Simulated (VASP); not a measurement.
# SiRu in VASP: single point with PBEsol

Aim: the single point of SiRu with PBEsol.

Program: VASP 6.6.1. These are calculated values, not measurements. Logs are shortened: lines on timing, memory, paths and dates and some standing lists are left out, and cuts for length are marked.

### Step 1. The cell of the first run

The typed cell holds 16 atoms: a = 5.819 Å, b = 5.819 Å, c = 5.819 Å, α = 90.00°, β = 90.00°, γ = 90.00°.

### Step 2. Single point, PBEsol

INCAR

```
SYSTEM = SiRu
PREC = Accurate ; ENCUT = 500
EDIFF = 1E-6 ; ISMEAR = 0
SIGMA = 0.1 ; LREAL = .FALSE.
LASPH = .TRUE. ; NELM = 120
ALGO = Normal ; ISIF = 2
LWAVE = .FALSE. ; LCHARG = .TRUE.
GGA = PS ; LELF = .TRUE.
LVHAR = .TRUE. ; NBANDS = 86
GGA_COMPAT = .FALSE.
```

KPOINTS

```
Automatic mesh
0
G
  6 6 6
  0 0 0
```

POSCAR

```
SiRu
1.0
   -4.1147175033      0.0000000000      4.1149530827
   -4.1147175033      0.0000000000     -4.1149530827
    0.0000000000     -5.8192703986      0.0000000000
Ru Si
8 8
Direct
    0.5253750000      0.4746250000      0.5000000000
    0.0253750000      0.9746250000      0.5000000000
    0.5253750000      0.9746250000      0.5000000000
    0.0253750000      0.4746250000      0.5000000000
    0.5253750000      0.9746250000      0.0000000000
    0.0253750000      0.4746250000      0.0000000000
    0.5253750000      0.4746250000      0.0000000000
    0.0253750000      0.9746250000      0.0000000000
    0.7753750000      0.2246250000      0.2500000000
    0.2753750000      0.7246250000      0.2500000000
    0.7753750000      0.2246250000      0.7500000000
    0.2753750000      0.7246250000      0.7500000000
    0.2753750000      0.2246250000      0.7500000000
    0.7753750000      0.7246250000      0.7500000000
    0.2753750000      0.2246250000      0.2500000000
    0.7753750000      0.7246250000      0.2500000000
```

Potentials or basis: VASP PAW PBE potentials, release 64 (Ru_pv, Si).

The run is started by

```console
$ cat potpaw_PBE.64/Ru_pv/POTCAR potpaw_PBE.64/Si/POTCAR > POTCAR
$ mpirun -np 1 vasp_std > vasp.out
```

OUTCAR:

```text
SYSTEM = SiRu
   PREC = Accurate
   ENCUT = 500
   EDIFF = 1E-6
   ISMEAR = 0
   LREAL = .FALSE.
   LASPH = .TRUE.
   NELM = 120
   ISIF = 2
   GGA = PS

 ion  position               nearest neighbor table
   1  0.525  0.475  0.500-  13 2.52  14 2.52  15 2.52  16 2.52   9 2.52  10 2.52  11 2.52  12 2.52
                             3 2.91   4 2.91   3 2.91   4 2.91   7 2.91   7 2.91
   2  0.025  0.975  0.500-  13 2.52  14 2.52  15 2.52  16 2.52   9 2.52  10 2.52  11 2.52  12 2.52
                             3 2.91   4 2.91   4 2.91   3 2.91   8 2.91   8 2.91
   3  0.525  0.975  0.500-   9 2.52  10 2.52  11 2.52  12 2.52  13 2.52  14 2.52  15 2.52  16 2.52
                             1 2.91   2 2.91   1 2.91   2 2.91   5 2.91   5 2.91
   4  0.025  0.475  0.500-   9 2.52  10 2.52  11 2.52  12 2.52  13 2.52  14 2.52  15 2.52  16 2.52
                             1 2.91   2 2.91   2 2.91   1 2.91   6 2.91   6 2.91
   5  0.525  0.975  0.000-   9 2.52  10 2.52  11 2.52  12 2.52  13 2.52  14 2.52  15 2.52  16 2.52
                             7 2.91   8 2.91   7 2.91   8 2.91   3 2.91   3 2.91
   6  0.025  0.475  0.000-   9 2.52  10 2.52  11 2.52  12 2.52  13 2.52  14 2.52  15 2.52  16 2.52
                             7 2.91   8 2.91   8 2.91   7 2.91   4 2.91   4 2.91
   7  0.525  0.475  0.000-  13 2.52  14 2.52  15 2.52  16 2.52   9 2.52  10 2.52  11 2.52  12 2.52
                             5 2.91   6 2.91   5 2.91   6 2.91   1 2.91   1 2.91
   8  0.025  0.975  0.000-  13 2.52  14 2.52  15 2.52  16 2.52   9 2.52  10 2.52  11 2.52  12 2.52
                             5 2.91   6 2.91   6 2.91   5 2.91   2 2.91   2 2.91
   9  0.775  0.225  0.250-   3 2.52   4 2.52   5 2.52   6 2.52   1 2.52   2 2.52   7 2.52   8 2.52
                            15 2.91  16 2.91  16 2.91  15 2.91  11 2.91  11 2.91
  10  0.275  0.725  0.250-   3 2.52   4 2.52   5 2.52   6 2.52   1 2.52   2 2.52   7 2.52   8 2.52
                            15 2.91  16 2.91  15 2.91  16 2.91  12 2.91  12 2.91
  11  0.775  0.225  0.750-   3 2.52   4 2.52   5 2.52   6 2.52   1 2.52   2 2.52   7 2.52   8 2.52
                            13 2.91  14 2.91  14 2.91  13 2.91   9 2.91   9 2.91
  12  0.275  0.725  0.750-   3 2.52   4 2.52   5 2.52   6 2.52   1 2.52   2 2.52   7 2.52   8 2.52
                            13 2.91  14 2.91  13 2.91  14 2.91  10 2.91  10 2.91
  13  0.275  0.225  0.750-   1 2.52   2 2.52   7 2.52   8 2.52   5 2.52   6 2.52   3 2.52   4 2.52
                            11 2.91  12 2.91  12 2.91  11 2.91  15 2.91  15 2.91
  14  0.775  0.725  0.750-   1 2.52   2 2.52   7 2.52   8 2.52   5 2.52   6 2.52   3 2.52   4 2.52
                            11 2.91  12 2.91  11 2.91  12 2.91  16 2.91  16 2.91
  15  0.275  0.225  0.250-   1 2.52   2 2.52   7 2.52   8 2.52   5 2.52   6 2.52   3 2.52   4 2.52
                             9 2.91  10 2.91  10 2.91   9 2.91  13 2.91  13 2.91
  16  0.775  0.725  0.250-   1 2.52   2 2.52   7 2.52   8 2.52   5 2.52   6 2.52   3 2.52   4 2.52
                             9 2.91  10 2.91   9 2.91  10 2.91  14 2.91  14 2.91

  LATTYP: Found a base centered orthorhombic cell.
 ALAT       =     8.2294350066
 B/A-ratio  =     1.0000572529
 C/A-ratio  =     0.7071287876

  Lattice vectors:

 A1 = (  -4.1147175033,   0.0000000000,   4.1149530827)
 A2 = (  -4.1147175033,   0.0000000000,  -4.1149530827)
 A3 = (   0.0000000000,  -5.8192703986,   0.0000000000)

Analysis of symmetry for initial positions (statically):
=====================================================================
 Subroutine PRICEL returns following result:

  LATTYP: Found a base centered orthorhombic cell.
 ALAT       =     4.1147175033
 B/A-ratio  =     1.0000572529
 C/A-ratio  =     0.7071287876

  Lattice vectors:

 A1 = (  -2.0573587516,   0.0000000000,   2.0574765413)
 A2 = (  -2.0573587516,   0.0000000000,  -2.0574765413)
 A3 = (   0.0000000000,  -2.9096351993,   0.0000000000)

   8 primitive cells build up your supercell.

 Routine SETGRP: Setting up the symmetry group for a
 base centered orthorhombic supercell.

 Subroutine GETGRP returns: Found  8 space group operations
 (whereof  4 operations were pure point group operations)
 out of a pool of  8 trial point group operations.

The static configuration has the point symmetry C_2v.
 The point group associated with its full space group is D_2h.

Analysis of symmetry for dynamics (positions and initial velocities):
=====================================================================
 Subroutine PRICEL returns following result:

  LATTYP: Found a base centered orthorhombic cell.
 ALAT       =     4.1147175033
 B/A-ratio  =     1.0000572529
 C/A-ratio  =     0.7071287876

  Lattice vectors:

 A1 = (  -2.0573587516,   0.0000000000,   2.0574765413)
 A2 = (  -2.0573587516,   0.0000000000,  -2.0574765413)
 A3 = (   0.0000000000,  -2.9096351993,   0.0000000000)

   8 primitive cells build up your supercell.

 Routine SETGRP: Setting up the symmetry group for a
 base centered orthorhombic supercell.

 Subroutine GETGRP returns: Found  8 space group operations
 (whereof  4 operations were pure point group operations)
 out of a pool of  8 trial point group operations.

The dynamic configuration has the point symmetry C_2v.
 The point group associated with its full space group is D_2h.

 Subroutine INISYM returns: Found  8 space group operations
 (whereof  4 operations are pure point group operations),
 and found     8 'primitive' translations

----------------------------------------------------------------------------------------

                                     Primitive cell

  volume of cell :      24.6328

  direct lattice vectors                    reciprocal lattice vectors
    -2.057358752  0.000000000  2.057476541    -0.243030050  0.000000000  0.243016136
    -2.057358752  0.000000000 -2.057476541    -0.243030050  0.000000000 -0.243016136
     0.000000000 -2.909635199  0.000000000     0.000000000 -0.343685696  0.000000000

  length of vectors
     2.909627940  2.909627940  2.909635199     0.343686554  0.343686554  0.343685696

  position of ions in fractional coordinates (direct lattice)
     0.050750000  0.949250000  0.000000000
     0.550750000  0.449250000  0.500000000

  ion indices of the primitive-cell ions
   primitive index   ion index
                 1           1
                 2           9

----------------------------------------------------------------------------------------

 KPOINTS: Automatic mesh

Automatic generation of k-mesh.
 Grid dimensions read from file:
 generate k-points for:    6    6    6

 Generating k-lattice:

  Cartesian coordinates                     Fractional coordinates (reciprocal lattice)
    -0.020252504  0.000000000  0.020251345     0.166666667 -0.000000000  0.000000000
    -0.020252504  0.000000000 -0.020251345    -0.000000000  0.166666667  0.000000000
     0.000000000 -0.028640475  0.000000000     0.000000000  0.000000000  0.166666667

  Length of vectors
     0.028640546  0.028640546  0.028640475

  Shift w.r.t. Gamma in fractional coordinates (k-lattice)
     0.000000000  0.000000000  0.000000000

 Subroutine IBZKPT returns following result:
 ===========================================

 Found     52 irreducible k-points:

 Following reciprocal coordinates:
            Coordinates               Weight
  0.000000  0.000000  0.000000      1.000000
  0.166667  0.000000  0.000000      4.000000
  0.333333  0.000000  0.000000      4.000000
  0.500000  0.000000  0.000000      2.000000
  0.166667  0.166667  0.000000      2.000000
  0.333333  0.166667  0.000000      4.000000
[... 16 lines left out ...]
  0.333333  0.333333  0.166667      4.000000
  0.500000  0.333333  0.166667      8.000000
 [... further k-points ...]
   k-points           NKPTS =     52   k-points in BZ     NKDIM =     52   number of bands    NBANDS=     86
   number of dos      NEDOS =    301   number of ions     NIONS =     16
   total plane-waves  NPLWV =  74088
   dimension x,y,z NGX =    42 NGY =   42 NGZ =   42
   dimension x,y,z NGXF=    84 NGYF=   84 NGZF=   84
   ions per type =               8   8
   NGX,Y,Z   is equivalent  to a cutoff of  12.00, 12.00, 12.00 a.u.
   NGXF,Y,Z  is equivalent  to a cutoff of  24.00, 24.00, 24.00 a.u.
 SYSTEM =  SiRu
   PREC   = accura    normal or accurate (medium, high low for compatibility)
   ISTART =      0    job   : 0-new  1-cont  2-samecut
   ICHARG =      2    charge: 1-file 2-atom 10-const
   ISPIN  =      1    spin polarized calculation?
   LNONCOLLINEAR =      F non collinear calculations
   LSORBIT =      F    spin-orbit coupling
   LASPH  =      T    aspherical Exc in radial PAW
   ENCUT  =  500.0 eV  36.75 Ry    6.06 a.u.  10.61 10.61 10.61*2*pi/ulx,y,z
   NELM   =    120;   NELMIN=  2; NELMDL= -5     # of ELM steps
   EDIFF  = 0.1E-05   stopping-criterion for ELM
   LREAL  =      F    real-space projection
   EDIFFG = 0.1E-04   stopping-criterion for IOM
   NSW    =      0    number of steps for IOM
   IBRION =     -1    ionic relax: 0-MD 1-quasi-New 2-CG
   NFREE  =      0    steps in history (QN), initial steepest desc. (CG)
   ISIF   =      2    stress and relaxation
   ISYM   =      2    0-nonsym 1-usesym 2-fastsym
   POTIM  = 0.5000    time-step for ionic-motion
   TEBEG  =    0.0;   TEEND  =   0.0 temperature during run
   PSTRESS=    0.0 pullay stress
   NELECT =     144.0000    total number of electrons
   NUPDOWN=      -1.0000    fix difference up-down
   EMIN   =  10.00;   EMAX   =-10.00  energy-range for DOS
   EFERMI =   0.00;   METHOD = LEGACY
   ISMEAR =     0;   SIGMA  =   0.10  broadening in eV -4-tet -1-fermi 0-gaus
   EFERMI_NEDOS =   21; number of points for ismear=-14 and -15
   IALGO  =     38    algorithm
   IMIX   =      4    mixing-type and parameters
     AMIX     =   0.40;   BMIX     =  1.00
     AMIX_MAG =   1.60;   BMIX_MAG =  1.00
  volume/ion in A,a.u.               =      12.32        83.12
  Fermi-wavevector in a.u.,A,eV,Ry     =   1.474556  2.786506 29.583345  2.174314
  Thomas-Fermi vector in A             =   2.589313
   LORBIT       =      0    0 simple, 1 ext, 2 COOP (PROOUT), +10 PAW based schemes
   GGA     = PS    functional components
   LHFCALC =     F    Hartree Fock is set to
   AEXX    =    0.0000 exact exchange contribution
   IVDW    =     0    specifies the selected vdW correction
   LEPSILON=     F    determine dielectric tensor
   LRPA    =     F    only Hartree local field effects (RPA)
 non-spin polarized calculation
 Gauss-broadening in eV      SIGMA  =   0.10
  energy-cutoff  :      500.00
  volume of cell :      197.06
 maximum number of plane-waves:      5056
   NGX = 21   NGY = 21   NGZ = 21

 number of electron     143.9999958 magnetization

 Free energy of the ion-electron system (eV)
  ---------------------------------------------------
  ext. energy  EPLUGINS =         0.00000000
  ---------------------------------------------------
  free energy    TOTEN  =      -138.76759485 eV

  energy without entropy =     -138.75003474  energy(sigma->0) =     -138.75881479

 E-fermi :  13.5016     XC(G=0): -13.3893

 val. band max:       13.4831639809   @ k =   0.5000   0.1667   0.0000
 cond. band min:      13.5905290066   @ k =  -0.1667   0.1667   0.0000
 fundamental gap:      0.1073650257
 Fermi energy:        13.5016035160

 k-point     1 :       0.0000    0.0000    0.0000
  band No.  band energies     occupation
      1     -29.6443      2.00000
      2     -29.6443      2.00000
      3     -29.6443      2.00000
      4     -29.6039      2.00000
      5     -29.6039      2.00000
      6     -29.6039      2.00000
[... 2077 lines left out ...]
     83      16.9318      0.00000
     84      16.9331      0.00000

 [... further k-points ...]

 [bands above 84 left out]

------------------------ aborting loop because EDIFF is reached ----------------------------------------

  FORCE on cell =-STRESS in cart. coord.  units (eV):
  Direction    XX          YY          ZZ          XY          YZ          ZX
  --------------------------------------------------------------------------------------
  -------------------------------------------------------------------------------------
  Total        0.2642894      0.2583557      0.2545813      0.0000000      0.0000000      0.0000000
  in kB        2.1487546      2.1005120      2.0698252      0.0000000      0.0000000      0.0000000
  external PRESSURE =       2.1063639 kB  Pullay stress =       0.0000000 kB

 VOLUME and BASIS-vectors are now :
 -----------------------------------------------------------------------------
  energy-cutoff  :      500.00
  volume of cell :      197.06
      direct lattice vectors                 reciprocal lattice vectors
    -4.114717503  0.000000000  4.114953083    -0.121515025  0.000000000  0.121508068
    -4.114717503  0.000000000 -4.114953083    -0.121515025  0.000000000 -0.121508068
     0.000000000 -5.819270399  0.000000000     0.000000000 -0.171842848  0.000000000

 POSITION                                       TOTAL-FORCE (eV/Angst)
 -----------------------------------------------------------------------------------
     -4.11472     -2.90964      0.20883         0.000000     -0.000000      0.000000
     -4.11472     -2.90964     -3.90612         0.000000      0.000000      0.000000
     -6.17208     -2.90964     -1.84864         0.000000     -0.000000     -0.000000
     -2.05736     -2.90964     -1.84864         0.000000     -0.000000      0.000000
     -6.17208      0.00000     -1.84864         0.000000     -0.000000     -0.000000
     -2.05736      0.00000     -1.84864         0.000000      0.000000     -0.000000
[... 8 lines left out ...]
     -2.05736     -1.45482      0.20883         0.000000     -0.000000      0.000000
     -6.17208     -1.45482      0.20883         0.000000      0.000000      0.000000
 -----------------------------------------------------------------------------------
    total drift:                               -0.000000     -0.000000     -0.000199

  FREE ENERGIE OF THE ION-ELECTRON SYSTEM (eV)
  ---------------------------------------------------
  free  energy   TOTEN  =      -138.7675948544 eV

  energy  without entropy=     -138.7500347351  energy(sigma->0) =     -138.75881479
```

Run time: 17 min. Hardware: 1 thread of Intel Xeon 6975P-C (Granite Rapids), shared host; peak memory 0.62 GiB.

What came out:

* Free energy: -138.7676 eV
* Pressure: 0.2 GPa
* Band gap on the k mesh: zero (bands 72 and 73 overlap by 0.74 eV)

Caveat: the PAW data sets were made with another functional, which shifts forces and pressure a little.

The gap in the log of VASP goes by the Fermi energy; the results here count the filled bands.